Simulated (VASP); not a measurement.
# SrIBr in VASP: a series of runs

The runs below take SrIBr through single point, relaxation of the atoms, with PBE+D3(BJ).

Program: VASP 6.6.1. These are calculated values, not measurements. Logs are shortened: lines on timing, memory, paths and dates and some standing lists are left out, and cuts for length are marked.

## 1. The cell of the first run

The cell holds a slab with vacuum, 3 atoms: a = 4.336 Å, b = 4.403 Å, c = 32.000 Å, α = 90.00°, β = 90.00°, γ = 119.50°.

## 2. Single point, PBE+D3(BJ) (strain along x -0.020, then relaxed in part)

INCAR

```
PREC = Accurate
ENCUT = 520
EDIFF = 1E-6
ISMEAR = 0
SIGMA = 0.02
LREAL = F
LASPH = T
NELM = 100
ALGO = Normal
ISIF = 2
LWAVE = F
LCHARG = F
LDIPOL = T
IDIPOL = 3
DIPOL = 0.5 0.5 0.500
GGA = PE
IVDW = 12
NBANDS = 19
```

KPOINTS

```
regular mesh
0
Gamma
  6 6 1
```

POSCAR

```
SrIBr
1.0
    4.3360710977      0.0000000000      0.0000000000
   -2.1680355488      3.8317833910      0.0000000000
    0.0000000000      0.0000000000     32.0000000000
Sr Br I
1 1 1
Direct
    0.0016044863      0.0032089727      0.5034204694
    0.3325966985      0.6651933971      0.5582930711
    0.3324654818      0.6649309636      0.4382864595
```

Potentials or basis: VASP PAW PBE potentials, release 64 (Sr_sv, Br, I).

The run is started by

```
$ cat potpaw_PBE.64/Sr_sv/POTCAR potpaw_PBE.64/Br/POTCAR potpaw_PBE.64/I/POTCAR > POTCAR
$ mpirun -np 1 vasp_std > vasp.out
```

OUTCAR:

```text
PREC = Accurate
   ENCUT = 520
   EDIFF = 1E-6
   ISMEAR = 0
   LREAL = F
   LASPH = T
   NELM = 100
   ISIF = 2
   GGA = PE
   IVDW = 12
 IVDW          = 12

 ion  position               nearest neighbor table
   1  0.002  0.003  0.503-   2 3.08   2 3.08   2 3.09   3 3.27   3 3.27   3 3.28
   2  0.333  0.665  0.558-   1 3.08   1 3.08   1 3.09
   3  0.332  0.665  0.438-   1 3.27   1 3.27   1 3.28

  LATTYP: Found a base centered orthorhombic cell.
 ALAT       =     4.3360710977
 B/A-ratio  =     1.7673987832
 C/A-ratio  =     7.3799527911

  Lattice vectors:

 A1 = (   2.1680355488,  -3.8317833910,   0.0000000000)
 A2 = (   2.1680355489,   3.8317833910,   0.0000000000)
 A3 = (   0.0000000000,   0.0000000000,  32.0000000000)

Analysis of symmetry for initial positions (statically):
=====================================================================
 Subroutine PRICEL returns:
 Original cell was already a primitive cell.

 Routine SETGRP: Setting up the symmetry group for a
 base centered orthorhombic supercell.

 Subroutine GETGRP returns: Found  2 space group operations
 (whereof  2 operations were pure point group operations)
 out of a pool of  8 trial point group operations.

The static configuration has the point symmetry C_1h.

Analysis of symmetry for dynamics (positions and initial velocities):
=====================================================================
 Subroutine PRICEL returns:
 Original cell was already a primitive cell.

 Routine SETGRP: Setting up the symmetry group for a
 base centered orthorhombic supercell.

 Subroutine GETGRP returns: Found  2 space group operations
 (whereof  2 operations were pure point group operations)
 out of a pool of  8 trial point group operations.

The dynamic configuration has the point symmetry C_1h.

 Subroutine INISYM returns: Found  2 space group operations
 (whereof  2 operations are pure point group operations),
 and found     1 'primitive' translations

----------------------------------------------------------------------------------------

                                     Primitive cell

  volume of cell :     531.6763

  direct lattice vectors                    reciprocal lattice vectors
     4.336071098  0.000000000  0.000000000     0.230623525  0.130487543  0.000000000
    -2.168035549  3.831783391  0.000000000     0.000000000  0.260975086  0.000000000
     0.000000000  0.000000000 32.000000000     0.000000000  0.000000000  0.031250000

  length of vectors
     4.336071098  4.402606285 32.000000000     0.264979639  0.260975086  0.031250000

  position of ions in fractional coordinates (direct lattice)
     0.001604486  0.003208973  0.503420469
     0.332596698  0.665193397  0.558293071
     0.332465482  0.664930964  0.438286459

  ion indices of the primitive-cell ions
   primitive index   ion index
                 1           1
                 2           2
                 3           3

----------------------------------------------------------------------------------------

 KPOINTS: regular mesh

Automatic generation of k-mesh.
 Grid dimensions read from file:
 generate k-points for:    6    6    1

 Generating k-lattice:

  Cartesian coordinates                     Fractional coordinates (reciprocal lattice)
     0.038437254  0.021747924  0.000000000     0.166666667  0.000000000  0.000000000
     0.000000000  0.043495848  0.000000000     0.000000000  0.166666667  0.000000000
     0.000000000  0.000000000  0.031250000     0.000000000  0.000000000  1.000000000

  Length of vectors
     0.044163273  0.043495848  0.031250000

  Shift w.r.t. Gamma in fractional coordinates (k-lattice)
     0.000000000  0.000000000  0.000000000

 Subroutine IBZKPT returns following result:
 ===========================================

 Found     13 irreducible k-points:

 Following reciprocal coordinates:
            Coordinates               Weight
  0.000000  0.000000  0.000000      1.000000
  0.166667 -0.000000  0.000000      4.000000
  0.333333 -0.000000  0.000000      4.000000
  0.500000  0.000000  0.000000      2.000000
  0.000000  0.166667  0.000000      2.000000
  0.166667  0.166667  0.000000      4.000000
  0.333333  0.166667  0.000000      4.000000
  0.500000  0.166667  0.000000      4.000000
 -0.333333  0.166667  0.000000      2.000000
  0.000000  0.333333  0.000000      2.000000
  0.166667  0.333333  0.000000      4.000000
  0.333333  0.333333  0.000000      2.000000
  0.000000  0.500000  0.000000      1.000000
   k-points           NKPTS =     13   k-points in BZ     NKDIM =     13   number of bands    NBANDS=     19
   number of dos      NEDOS =    301   number of ions     NIONS =      3
   total plane-waves  NPLWV = 276480
   dimension x,y,z NGX =    32 NGY =   36 NGZ =  240
   dimension x,y,z NGXF=    64 NGYF=   72 NGZF=  480
   ions per type =               1   1   1
   NGX,Y,Z   is equivalent  to a cutoff of  12.27, 13.59, 12.47 a.u.
   NGXF,Y,Z  is equivalent  to a cutoff of  24.54, 27.19, 24.94 a.u.
 SYSTEM =  unknown system
   PREC   = accura    normal or accurate (medium, high low for compatibility)
   ISTART =      0    job   : 0-new  1-cont  2-samecut
   ICHARG =      2    charge: 1-file 2-atom 10-const
   ISPIN  =      1    spin polarized calculation?
   LNONCOLLINEAR =      F non collinear calculations
   LSORBIT =      F    spin-orbit coupling
   LASPH  =      T    aspherical Exc in radial PAW
   ENCUT  =  520.0 eV  38.22 Ry    6.18 a.u.   8.06  8.19 59.50*2*pi/ulx,y,z
   NELM   =    100;   NELMIN=  2; NELMDL= -5     # of ELM steps
   EDIFF  = 0.1E-05   stopping-criterion for ELM
   LREAL  =      F    real-space projection
   EDIFFG = 0.1E-04   stopping-criterion for IOM
   NSW    =      0    number of steps for IOM
   IBRION =     -1    ionic relax: 0-MD 1-quasi-New 2-CG
   NFREE  =      0    steps in history (QN), initial steepest desc. (CG)
   ISIF   =      2    stress and relaxation
   ISYM   =      2    0-nonsym 1-usesym 2-fastsym
   POTIM  = 0.5000    time-step for ionic-motion
   TEBEG  =    0.0;   TEEND  =   0.0 temperature during run
   PSTRESS=    0.0 pullay stress
   NELECT =      24.0000    total number of electrons
   NUPDOWN=      -1.0000    fix difference up-down
   EMIN   =  10.00;   EMAX   =-10.00  energy-range for DOS
   EFERMI =   0.00;   METHOD = LEGACY
   ISMEAR =     0;   SIGMA  =   0.02  broadening in eV -4-tet -1-fermi 0-gaus
   EFERMI_NEDOS =   21; number of points for ismear=-14 and -15
   IALGO  =     38    algorithm
   IMIX   =      4    mixing-type and parameters
     AMIX     =   0.40;   BMIX     =  1.00
     AMIX_MAG =   1.60;   BMIX_MAG =  1.00
  volume/ion in A,a.u.               =     177.23      1195.98
  Fermi-wavevector in a.u.,A,eV,Ry     =   0.582903  1.101527  4.622929  0.339776
  Thomas-Fermi vector in A             =   1.627991
   LORBIT       =      0    0 simple, 1 ext, 2 COOP (PROOUT), +10 PAW based schemes
   GGA     = PE    functional components
   LHFCALC =     F    Hartree Fock is set to
   AEXX    =    0.0000 exact exchange contribution
   IVDW    =    12    specifies the selected vdW correction
   LEPSILON=     F    determine dielectric tensor
   LRPA    =     F    only Hartree local field effects (RPA)
 non-spin polarized calculation
 Gauss-broadening in eV      SIGMA  =   0.02
  energy-cutoff  :      520.00
  volume of cell :      531.68
 maximum number of plane-waves:     14360
   NGX = 17   NGY = 17   NGZ =119

 dipolmoment           0.000000      0.000000      0.001081 electrons x Angstroem

 number of electron      23.9999998 magnetization

 dipolmoment           0.000000      0.000000     -0.012814 electrons x Angstroem

 Free energy of the ion-electron system (eV)
  ---------------------------------------------------
  ext. energy  EPLUGINS =         0.00000000
  ---------------------------------------------------
  free energy    TOTEN  =       -10.21201576 eV

  energy without entropy =      -10.21201576  energy(sigma->0) =      -10.21201576

 E-fermi :  -4.9715     XC(G=0):  -2.0238

 val. band max:       -5.0925655180   @ k =   0.0000   0.0000   0.0000
 cond. band min:      -1.6170344831   @ k =   0.0000   0.5000   0.0000
 fundamental gap:      3.4755310349
 Fermi energy:        -4.9714795655

 k-point     1 :       0.0000    0.0000    0.0000
  band No.  band energies     occupation
      1     -39.1994      2.00000
      2     -21.2887      2.00000
      3     -21.1989      2.00000
      4     -21.1960      2.00000
      5     -18.5193      2.00000
      6     -15.9324      2.00000
[... 11 lines left out ...]
     18       0.7354      0.00000
     19       0.7591      0.00000

 k-point     2 :       0.1667   -0.0000    0.0000
  band No.  band energies     occupation
      1     -39.1973      2.00000
      2     -21.2828      2.00000
      3     -21.2380      2.00000
      4     -21.2057      2.00000
      5     -18.4870      2.00000
      6     -15.8794      2.00000
[... 11 lines left out ...]
     18       1.0536      0.00000
     19       1.5251      0.00000

 k-point     3 :       0.3333   -0.0000    0.0000
  band No.  band energies     occupation
      1     -39.1932      2.00000
      2     -21.3749      2.00000
      3     -21.2240      2.00000
      4     -21.2060      2.00000
      5     -18.4324      2.00000
      6     -15.7657      2.00000
[... 11 lines left out ...]
     18       1.6164      0.00000
     19       2.1831      0.00000

 k-point     4 :       0.5000    0.0000    0.0000
  band No.  band energies     occupation
      1     -39.1911      2.00000
      2     -21.4259      2.00000
      3     -21.2331      2.00000
      4     -21.1817      2.00000
      5     -18.4097      2.00000
      6     -15.7048      2.00000
[... 165 lines left out ...]
     18       1.8548      0.00000
     19       2.3688      0.00000

 k-point    12 :       0.3333    0.3333    0.0000
  band No.  band energies     occupation
      1     -39.1903      2.00000
      2     -21.3989      2.00000
      3     -21.2898      2.00000
      4     -21.1705      2.00000
      5     -18.3978      2.00000
      6     -15.6795      2.00000
[... 11 lines left out ...]
     18       2.0916      0.00000
     19       2.7337      0.00000

 k-point    13 :       0.0000    0.5000    0.0000
  band No.  band energies     occupation
      1     -39.1919      2.00000
      2     -21.4188      2.00000
      3     -21.2311      2.00000
      4     -21.1846      2.00000
      5     -18.4124      2.00000
      6     -15.7209      2.00000
[... 11 lines left out ...]
     18       1.8385      0.00000
     19       2.0884      0.00000

------------------------ aborting loop because EDIFF is reached ----------------------------------------

 vacuum level on the upper side and lower side of the slab       (xc-potential included)        -0.075         0.063

 Edisp (eV)   -0.54118

 E8    (eV) :    -0.2672

  FORCE on cell =-STRESS in cart. coord.  units (eV):
  Direction    XX          YY          ZZ          XY          YZ          ZX
  --------------------------------------------------------------------------------------
  -------------------------------------------------------------------------------------
  Total       0.52046     0.25256     0.05280     0.00000    -0.00069    -0.00000
  in kB       1.56839     0.76107     0.15911     0.00000    -0.00207    -0.00000
  external pressure =        0.83 kB  Pullay stress =        0.00 kB

 VOLUME and BASIS-vectors are now :
 -----------------------------------------------------------------------------
  energy-cutoff  :      520.00
  volume of cell :      531.68
      direct lattice vectors                 reciprocal lattice vectors
     4.336071098  0.000000000  0.000000000     0.230623525  0.130487543  0.000000000
    -2.168035549  3.831783391  0.000000000     0.000000000  0.260975086  0.000000000
     0.000000000  0.000000000 32.000000000     0.000000000  0.000000000  0.031250000

 POSITION                                       TOTAL-FORCE (eV/Angst)
 -----------------------------------------------------------------------------------
     -0.00000      0.01230     16.10946         0.000000      0.004923     -0.000385
     -0.00000      2.54888     17.86538        -0.000000     -0.002832      0.015465
      0.00000      2.54787     14.02517        -0.000000     -0.002091     -0.015080
 -----------------------------------------------------------------------------------
    total drift:                               -0.000000     -0.000067     -0.000173

  FREE ENERGIE OF THE ION-ELECTRON SYSTEM (eV)
  ---------------------------------------------------
  free  energy   TOTEN  =       -10.7531945092 eV

  energy  without entropy=      -10.7531945092  energy(sigma->0) =      -10.75319451

 vacuum level on the upper side and lower side of the slab         1.564         1.704
```

It took 2.7 min on 1 thread of AMD EPYC 9R45 (Zen 5), shared host; peak memory 0.68 GiB.

Results:

| Property | Result |
| --- | --- |
| Free energy | -10.7532 eV |
| Largest force | 0.016 eV/Å |
| Band gap on the k mesh | 3.48 eV (least direct gap 3.83 eV) |
| Dispersion energy per atom | -0.180 eV |

Forces in eV/Å, atoms in the order of the input:
```
Sr   0.000  0.005  0.000
Br   0.000 -0.003  0.015
I    0.000 -0.002 -0.015
```

Levels at points of the mesh, in eV from the valence-band top:
```csv
k point,band 8,band 9,band 10,band 11,band 12,band 13,band 14,band 15,band 16,band 17
"(0.00, 0.00, 0.00)",-1.40,-1.34,-0.62,-0.08,0.00,3.85,4.79,5.25,5.43,5.75
"(0.50, 0.00, 0.00)",-1.88,-1.68,-1.55,-0.49,-0.45,3.52,5.66,6.16,6.66,6.81
"(0.00, 0.50, 0.00)",-1.88,-1.68,-1.48,-0.51,-0.36,3.48,5.70,6.21,6.66,6.75
```

Caveat: the cell differs from its parent crystal (strain along x -0.020, then relaxed in part); spin-orbit coupling is left out, which moves the levels of the heavy elements.

## 3. Relaxation of the atoms, PBE+D3(BJ) (strain along x -0.020)

INCAR

```
  ALGO = Normal
  DIPOL = 0.5 0.5 0.500
  EDIFF = 1E-7
  EDIFFG = -0.01
  ENCUT = 520
  GGA = PE
  IBRION = 2
  IDIPOL = 3
  ISIF = 2
  ISMEAR = 0
  IVDW = 12
  LASPH = True
  LCHARG = False
  LDIPOL = True
  LREAL = False
  LWAVE = False
  NELM = 100
  NSW = 60
  PREC = Accurate
  SIGMA = 0.02
```

KPOINTS

```
k-points
0
Gamma
  6 6 1
```

POSCAR

```
SrIBr
1.0
    4.3360710977      0.0000000000      0.0000000000
   -2.1680355488      3.8317833910      0.0000000000
    0.0000000000      0.0000000000     32.0000000000
Sr Br I
1 1 1
Direct
    0.0000000000      0.0000000000      0.5034294504
    0.3333333333      0.6666666667      0.5578958251
    0.3333333333      0.6666666667      0.4386747245
```

Potentials or basis: VASP PAW PBE potentials, release 64 (Sr_sv, Br, I).

The run is started by

```
$ cat potpaw_PBE.64/Sr_sv/POTCAR potpaw_PBE.64/Br/POTCAR potpaw_PBE.64/I/POTCAR > POTCAR
$ mpirun -np 1 vasp_std > vasp.out
```

It took 5.2 min on 1 thread of AMD EPYC 9R45 (Zen 5), shared host; peak memory 0.73 GiB.

It converged, with:

| Property | Result |
| --- | --- |
| Free energy | -10.7532 eV |
| Energy gained by relaxing | 0.6 meV/atom |
| Ionic steps | 3 |
| Largest force after relaxing | 0.004 eV/Å |
| Band gap on the k mesh | 3.47 eV (least direct gap 3.83 eV) |
| Dispersion energy per atom | -0.180 eV |

Forces in eV/Å, atoms in the order of the input:
```
Sr   0.000  0.004 -0.002
Br   0.000 -0.001  0.003
I    0.000 -0.003 -0.001
```

Step by step:
```csv
step,energy change (eV),largest force (eV/Å),pressure (GPa)
1,0.0000,0.0863,0.12
2,-0.0008,0.0652,0.11
3,-0.0019,0.0043,0.07
```

Final structure:
```
Sr Br I
1.0
     4.33607    0.00000    0.00000
    -2.16804    3.83178    0.00000
     0.00000    0.00000   32.00000
Sr Br I
1 1 1
Direct
  0.00163 0.00326 0.50342
  0.33248 0.66495 0.55837
  0.33256 0.66512 0.43820
```

Levels at points of the mesh, in eV from the valence-band top:
| k point | band 10 | band 11 | band 12 | band 13 | band 14 | band 15 |
| --- | --- | --- | --- | --- | --- | --- |
| (0.00, 0.00, 0.00) | -0.63 | -0.08 | 0.00 | 3.84 | 4.78 | 5.24 |
| (0.50, 0.00, 0.00) | -1.55 | -0.50 | -0.45 | 3.52 | 5.65 | 6.15 |
| (0.00, 0.50, 0.00) | -1.48 | -0.52 | -0.36 | 3.47 | 5.70 | 6.21 |

Caveat: the cell differs from its parent crystal (strain along x -0.020); spin-orbit coupling is left out, which moves the levels of the heavy elements.
